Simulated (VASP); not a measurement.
Al2O3, 10 atoms in the cell. The structure is trigonal, space group R-3 (No. 148). The conventional cell has a = 4.798 Å, b = 4.798 Å, c = 13.388 Å, α = 90.00°, β = 90.00°, γ = 120.00°. Al (site symmetry -3) has 6 O at 1.91 Å within 2.5 Å. Within 2.6 Å of Al (site symmetry -3) lie 6 O at 1.92 Å and 2 Al at 2.59 Å. Within 2.4 Å of Al (site symmetry 3) lie 6 O at 1.83 to 2.00 Å. Within 2.4 Å of O (site symmetry 1) lie 4 Al at 1.83 to 2.00 Å. 

| Item | Value |
| --- | --- |
| Program | VASP 6.6.1 |
| Task | single point |
| Functional | PBEsol |
| Potentials or basis | VASP PAW PBE potentials, release 64 (Al, O) |
| Cutoff | 520 eV |
| k mesh | 4 × 4 × 4 |
| Occupations | gaussian, width 0.01 eV |
| Spin | no spin polarisation |
| Dipole correction | no |
| Further INCAR settings | ALGO = Normal; EDIFF = 1e-06; NBANDS = 35 |

Potentials or basis: VASP PAW PBE potentials, release 64 (Al, O).

Run with:

```bash
$ cat potpaw_PBE.64/Al/POTCAR potpaw_PBE.64/O/POTCAR > POTCAR
$ mpirun -np 1 vasp_std > vasp.out
```

Hardware: 1 thread of Intel(R) Xeon(R) Platinum 8375C CPU @ 2.90GHz (Ice Lake), with other jobs on the host.

Task: Estimate the wall time of this run.

Result: Run time: 48 s on 1 thread of Intel(R) Xeon(R) Platinum 8375C CPU @ 2.90GHz (Ice Lake), on a shared host, peak memory 0.23 GiB. Counts: scf iterations 14, k points 14.
